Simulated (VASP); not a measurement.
# Re (Cmcm) in VASP: notebook

The runs below take Re through single point, with PBE.

Everything below comes from runs of VASP 6.6.1. Logs are shortened: lines on timing, memory, paths and dates and some standing lists are left out, and cuts for length are marked.

## Step 1: The cell of the first run

The structure is orthorhombic, space group Cmcm (No. 63). Conventional cell: a = 2.823 Å, b = 8.151 Å, c = 2.778 Å, α = 90.00°, β = 90.00°, γ = 90.00°. Within 3.5 Å of Re (site symmetry m2m) lie 10 Re at 2.66 to 2.82 Å.

## Step 2: Single point, PBE

File INCAR:

```
PREC     = Accurate       # precision mode
ENCUT    = 560            # plane-wave cutoff, eV
EDIFF    = 1E-6           # SCF threshold, eV
ISMEAR   = 0              # smearing method
SIGMA    = 0.1            # smearing width, eV
LREAL    = False          # projectors in reciprocal space
LASPH    = True           # aspherical terms in the spheres
NELM     = 120            # most SCF steps
ALGO     = Normal         # electronic algorithm
ISIF     = 2              # what is computed and relaxed
LWAVE    = False          # write WAVECAR
LCHARG   = False          # write CHGCAR
GGA      = PE             # functional
NBANDS   = 22             # bands
GGA_COMPAT= False
```

File KPOINTS:

```
regular mesh
0
Gamma
  8 8 6
```

File POSCAR:

```
Re
1.0
    1.4110027312     -4.0754213868      0.0274027197
    1.4110027312      4.0754213868      0.0274027197
   -0.0538489749      0.0000000000      2.7775488826
Re
2
Direct
    0.8610423754      0.1389576246      0.2500000000
    0.1389576246      0.8610423754      0.7500000000
```

Potentials or basis: VASP PAW PBE potentials, release 64 (Re_sv_GW).

Command:

```
cat potpaw_PBE.64/Re_sv_GW/POTCAR > POTCAR
mpirun -np 1 vasp_std > vasp.out
```

OUTCAR:

```text
PREC = Accurate
   ENCUT = 560
   EDIFF = 1E-6
   ISMEAR = 0
   LREAL = False
   LASPH = True
   NELM = 120
   ISIF = 2
   GGA = PE

 ion  position               nearest neighbor table
   1  0.861  0.139  0.250-   2 2.66   2 2.66   2 2.68   2 2.68   2 2.68   2 2.68
   2  0.139  0.861  0.750-   1 2.66   1 2.66   1 2.68   1 2.68   1 2.68   1 2.68

  LATTYP: Found a base centered monoclinic cell.
 ALAT       =     2.8225375934
 B/A-ratio  =     2.8877712002
 C/A-ratio  =     0.9842458188
 COS(beta)  =    -0.0000335007

  Lattice vectors:

 A1 = (  -1.4110027312,   4.0754213868,  -0.0274027197)
 A2 = (  -1.4110027312,  -4.0754213868,  -0.0274027197)
 A3 = (  -0.0538489749,   0.0000000000,   2.7775488826)

Analysis of symmetry for initial positions (statically):
=====================================================================
 Subroutine PRICEL returns:
 Original cell was already a primitive cell.

 Routine SETGRP: Setting up the symmetry group for a
 base centered monoclinic supercell.

 Subroutine GETGRP returns: Found  4 space group operations
 (whereof  2 operations were pure point group operations)
 out of a pool of  4 trial point group operations.

The static configuration has the point symmetry S_2 .
 The point group associated with its full space group is C_2h.

Analysis of symmetry for dynamics (positions and initial velocities):
=====================================================================
 Subroutine PRICEL returns:
 Original cell was already a primitive cell.

 Routine SETGRP: Setting up the symmetry group for a
 base centered monoclinic supercell.

 Subroutine GETGRP returns: Found  4 space group operations
 (whereof  2 operations were pure point group operations)
 out of a pool of  4 trial point group operations.

The dynamic configuration has the point symmetry S_2 .
 The point group associated with its full space group is C_2h.

 Subroutine INISYM returns: Found  4 space group operations
 (whereof  2 operations are pure point group operations),
 and found     1 'primitive' translations

----------------------------------------------------------------------------------------

                                     Primitive cell

  volume of cell :      31.9562

  direct lattice vectors                    reciprocal lattice vectors
     1.411002731 -4.075421387  0.027402720     0.354224554 -0.122686700  0.006867432
     1.411002731  4.075421387  0.027402720     0.354224554  0.122686700  0.006867432
    -0.053848975  0.000000000  2.777548883    -0.006989412  0.000000000  0.359894162

  length of vectors
     4.312857417  4.312857417  2.778070825     0.374932291  0.374932291  0.359962025

  position of ions in fractional coordinates (direct lattice)
     0.861042375  0.138957625  0.250000000
     0.138957625  0.861042375  0.750000000

  ion indices of the primitive-cell ions
   primitive index   ion index
                 1           1
                 2           2

----------------------------------------------------------------------------------------

 KPOINTS: regular mesh

Automatic generation of k-mesh.
 Grid dimensions read from file:
 generate k-points for:    8    8    6

 Generating k-lattice:

  Cartesian coordinates                     Fractional coordinates (reciprocal lattice)
     0.044278069 -0.015335837  0.000858429     0.125000000  0.000000000 -0.000000000
     0.044278069  0.015335837  0.000858429     0.000000000  0.125000000 -0.000000000
    -0.001164902  0.000000000  0.059982360     0.000000000  0.000000000  0.166666667

  Length of vectors
     0.046866536  0.046866536  0.059993671

  Shift w.r.t. Gamma in fractional coordinates (k-lattice)
     0.000000000  0.000000000  0.000000000

 Subroutine IBZKPT returns following result:
 ===========================================

 Found    114 irreducible k-points:

 Following reciprocal coordinates:
            Coordinates               Weight
  0.000000  0.000000  0.000000      1.000000
  0.125000  0.000000  0.000000      4.000000
  0.250000  0.000000  0.000000      4.000000
  0.375000  0.000000  0.000000      4.000000
  0.500000  0.000000  0.000000      2.000000
  0.125000  0.125000  0.000000      2.000000
[... 16 lines left out ...]
  0.125000  0.000000  0.166667      4.000000
  0.250000  0.000000  0.166667      4.000000
 [... further k-points ...]
   k-points           NKPTS =    114   k-points in BZ     NKDIM =    114   number of bands    NBANDS=     22
   number of dos      NEDOS =    301   number of ions     NIONS =      2
   total plane-waves  NPLWV =  31104
   dimension x,y,z NGX =    36 NGY =   36 NGZ =   24
   dimension x,y,z NGXF=    72 NGYF=   72 NGZF=   48
   ions per type =               2
   NGX,Y,Z   is equivalent  to a cutoff of  13.88, 13.88, 14.36 a.u.
   NGXF,Y,Z  is equivalent  to a cutoff of  27.75, 27.75, 28.72 a.u.
 SYSTEM =  unknown system
   PREC   = accura    normal or accurate (medium, high low for compatibility)
   ISTART =      0    job   : 0-new  1-cont  2-samecut
   ICHARG =      2    charge: 1-file 2-atom 10-const
   ISPIN  =      1    spin polarized calculation?
   LNONCOLLINEAR =      F non collinear calculations
   LSORBIT =      F    spin-orbit coupling
   LASPH  =      T    aspherical Exc in radial PAW
   ENCUT  =  560.0 eV  41.16 Ry    6.42 a.u.   8.32  8.32  5.36*2*pi/ulx,y,z
   NELM   =    120;   NELMIN=  2; NELMDL= -5     # of ELM steps
   EDIFF  = 0.1E-05   stopping-criterion for ELM
   LREAL  =      F    real-space projection
   EDIFFG = 0.1E-04   stopping-criterion for IOM
   NSW    =      0    number of steps for IOM
   IBRION =     -1    ionic relax: 0-MD 1-quasi-New 2-CG
   NFREE  =      0    steps in history (QN), initial steepest desc. (CG)
   ISIF   =      2    stress and relaxation
   ISYM   =      2    0-nonsym 1-usesym 2-fastsym
   POTIM  = 0.5000    time-step for ionic-motion
   TEBEG  =    0.0;   TEEND  =   0.0 temperature during run
   PSTRESS=    0.0 pullay stress
   NELECT =      30.0000    total number of electrons
   NUPDOWN=      -1.0000    fix difference up-down
   EMIN   =  10.00;   EMAX   =-10.00  energy-range for DOS
   EFERMI =   0.00;   METHOD = LEGACY
   ISMEAR =     0;   SIGMA  =   0.10  broadening in eV -4-tet -1-fermi 0-gaus
   EFERMI_NEDOS =   21; number of points for ismear=-14 and -15
   IALGO  =     38    algorithm
   IMIX   =      4    mixing-type and parameters
     AMIX     =   0.40;   BMIX     =  1.00
     AMIX_MAG =   1.60;   BMIX_MAG =  1.00
  volume/ion in A,a.u.               =      15.98       107.83
  Fermi-wavevector in a.u.,A,eV,Ry     =   1.602987  3.029207 34.961095  2.569568
  Thomas-Fermi vector in A             =   2.699721
   LORBIT       =      0    0 simple, 1 ext, 2 COOP (PROOUT), +10 PAW based schemes
   GGA     = PE    functional components
   LHFCALC =     F    Hartree Fock is set to
   AEXX    =    0.0000 exact exchange contribution
   IVDW    =     0    specifies the selected vdW correction
   LEPSILON=     F    determine dielectric tensor
   LRPA    =     F    only Hartree local field effects (RPA)
 non-spin polarized calculation
 Gauss-broadening in eV      SIGMA  =   0.10
  energy-cutoff  :      560.00
  volume of cell :       31.96
 maximum number of plane-waves:       984
 NGX is ok and might be reduce to    36

 number of electron      29.9999998 magnetization

 Free energy of the ion-electron system (eV)
  ---------------------------------------------------
  ext. energy  EPLUGINS =         0.00000000
  ---------------------------------------------------
  free energy    TOTEN  =       -27.15202959 eV

  energy without entropy =      -27.13951654  energy(sigma->0) =      -27.14577306

 E-fermi :  11.6902     XC(G=0): -13.6390

 val. band max:       11.6900071965   @ k =  -0.2500  -0.0000   0.3333
 cond. band min:      11.7027081881   @ k =  -0.3750   0.1250   0.3333
 fundamental gap:      0.0127009916
 Fermi energy:        11.6902108358

 k-point     1 :       0.0000    0.0000    0.0000
  band No.  band energies     occupation
      1     -68.1630      2.00000
      2     -67.9969      2.00000
      3     -30.5507      2.00000
      4     -29.8736      2.00000
      5     -29.8038      2.00000
      6     -29.5614      2.00000
[... 14 lines left out ...]
     21      22.9075      0.00000
     22      24.1443      0.00000

 k-point     2 :       0.1250    0.0000    0.0000
  band No.  band energies     occupation
      1     -68.1534      2.00000
      2     -67.9983      2.00000
      3     -30.5239      2.00000
      4     -29.8939      2.00000
      5     -29.8519      2.00000
      6     -29.6312      2.00000
[... 14 lines left out ...]
     21      23.4206      0.00000
     22      25.3396      0.00000

 k-point     3 :       0.2500    0.0000    0.0000
  band No.  band energies     occupation
      1     -68.1285      2.00000
      2     -68.0037      2.00000
      3     -30.4720      2.00000
      4     -30.0958      2.00000
      5     -29.7933      2.00000
      6     -29.7731      2.00000
[... 14 lines left out ...]
     21      22.8133      0.00000
     22      24.8609      0.00000

 k-point     4 :       0.3750    0.0000    0.0000
  band No.  band energies     occupation
      1     -68.0981      2.00000
      2     -68.0143      2.00000
      3     -30.4578      2.00000
      4     -30.2867      2.00000
      5     -29.8463      2.00000
      6     -29.7195      2.00000
[... 14 lines left out ...]
     21      19.6857      0.00000
     22      24.6534      0.00000

 k-point     5 :       0.5000    0.0000    0.0000
  band No.  band energies     occupation
      1     -68.0817      2.00000
      2     -68.0230      2.00000
      3     -30.4692      2.00000
      4     -30.3652      2.00000
      5     -29.8443      2.00000
      6     -29.6781      2.00000
[... 417 lines left out ...]
 k-point    22 :       0.0000    0.0000    0.1667
  band No.  band energies     occupation
      1     -68.1438      2.00000
      2     -67.9994      2.00000
      3     -30.4594      2.00000
      4     -29.9963      2.00000
      5     -29.7743      2.00000
      6     -29.5796      2.00000
[... 14 lines left out ...]
     21      20.7239      0.00000
     22      24.0099      0.00000

 k-point    23 :       0.1250    0.0000    0.1667
  band No.  band energies     occupation
      1     -68.1348      2.00000
      2     -68.0000      2.00000
      3     -30.4390      2.00000
      4     -29.9825      2.00000
      5     -29.8524      2.00000
      6     -29.6657      2.00000
[... 14 lines left out ...]
     21      21.5837      0.00000
     22      24.6744      0.00000

 k-point    24 :       0.2500    0.0000    0.1667
  band No.  band energies     occupation
      1     -68.1118      2.00000
      2     -68.0035      2.00000
      3     -30.3990      2.00000
      4     -30.0938      2.00000
      5     -29.8918      2.00000
      6     -29.8013      2.00000
[... 14 lines left out ...]
     21      23.3736      0.00000
     22      23.8304      0.00000

 [... further k-points ...]

------------------------ aborting loop because EDIFF is reached ----------------------------------------

  FORCE on cell =-STRESS in cart. coord.  units (eV):
  Direction    XX          YY          ZZ          XY          YZ          ZX
  --------------------------------------------------------------------------------------
  -------------------------------------------------------------------------------------
  Total       -0.2639365     -0.2923221     -0.2864109      0.0000000      0.0000000      0.0003318
  in kB      -13.2328833    -14.6560392    -14.3596712      0.0000000      0.0000000      0.0166351
  external PRESSURE =     -14.0828646 kB  Pullay stress =       0.0000000 kB

 VOLUME and BASIS-vectors are now :
 -----------------------------------------------------------------------------
  energy-cutoff  :      560.00
  volume of cell :       31.96
      direct lattice vectors                 reciprocal lattice vectors
     1.411002731 -4.075421387  0.027402720     0.354224554 -0.122686700  0.006867432
     1.411002731  4.075421387  0.027402720     0.354224554  0.122686700  0.006867432
    -0.053848975  0.000000000  2.777548883    -0.006989412  0.000000000  0.359894162

 POSITION                                       TOTAL-FORCE (eV/Angst)
 -----------------------------------------------------------------------------------
      1.39754     -2.94280      0.72179         0.000000     -0.001156     -0.000000
      1.37062      2.94280      2.11056        -0.000000      0.001156      0.000000
 -----------------------------------------------------------------------------------
    total drift:                               -0.000000     -0.000000      0.000000

  FREE ENERGIE OF THE ION-ELECTRON SYSTEM (eV)
  ---------------------------------------------------
  free  energy   TOTEN  =       -27.1520295851 eV

  energy  without entropy=      -27.1395165431  energy(sigma->0) =      -27.14577306
```

Run time: 74 s. Hardware: 1 thread of AMD EPYC 7R13 (Zen 3), shared host; peak memory 0.21 GiB.

Results:

```
Free energy            : -27.1520 eV
Pressure               : -1.4 GPa
Band gap on the k mesh : zero (bands 15 and 16 overlap by 4.42 eV)
```

Stress tensor (GPa, compression positive):
```
-1.32  0.00  0.00
 0.00 -1.47  0.00
 0.00  0.00 -1.44
```

Caveat: the k points lie up to 0.38 Å⁻¹ apart, too coarse for converged energies and pressures of a metal; spin-orbit coupling is left out, which moves the levels of the heavy elements.

## Step 3: Single point, PBE

File INCAR:

```
SYSTEM = Re
  PREC = Accurate
  ENCUT = 560
  EDIFF = 1E-6
  ISMEAR = 0
  SIGMA = 0.1
  LREAL = .False.
  LASPH = .True.
  NELM = 120
  ALGO = Normal
  ISIF = 2
  LWAVE = .False.
  LCHARG = .False.
  GGA = PE
  NBANDS = 22
  GGA_COMPAT = .False.
```

File KPOINTS:

```
regular mesh
0
Gamma
  20 20 20
  0 0 0
```

File POSCAR:

```
Re
1.0
    1.4117918209     -4.0623145473      0.0000000000
    1.4117918209      4.0623145473      0.0000000000
    0.0000000000      0.0000000000      2.7842211769
Re
2
Direct
    0.8611981104      0.1388018896      0.7500000000
    0.1388018896      0.8611981104      0.2500000000
```

Potentials or basis: VASP PAW PBE potentials, release 64 (Re_sv_GW).

Command:

```
cat potpaw_PBE.64/Re_sv_GW/POTCAR > POTCAR
mpirun -np 1 vasp_std > vasp.out
```

Run time: 8 min. Hardware: 1 thread of AMD EPYC 9R45 (Zen 5), shared host; peak memory 0.83 GiB.

It converged, with:

```yaml
Free_energy: -27.1415 eV
Pressure: -1.4 GPa
Band_gap_on_the_k_mesh: zero (bands 15 and 16 overlap by 4.41 eV)
```

Levels at points of the mesh, in eV from the Fermi level:
```csv
k point,band 13,band 14,band 15,band 16,band 17,band 18
"(0.00, 0.00, 0.00)",-1.97,-0.08,0.43,1.25,1.86,3.11
"(0.50, 0.00, 0.00)",-1.45,-1.27,-0.98,0.26,1.95,3.98
"(0.50, 0.50, 0.00)",-2.51,-1.53,0.63,0.65,1.37,1.37
"(0.00, 0.00, 0.50)",-1.79,-1.79,-0.84,-0.84,3.72,3.72
"(0.50, 0.00, 0.50)",-0.10,-0.10,2.10,2.10,4.43,4.43
"(0.50, 0.50, 0.50)",-0.69,-0.69,0.49,0.49,1.76,1.76
```

Caveat: spin-orbit coupling is left out, which moves the levels of the heavy elements.
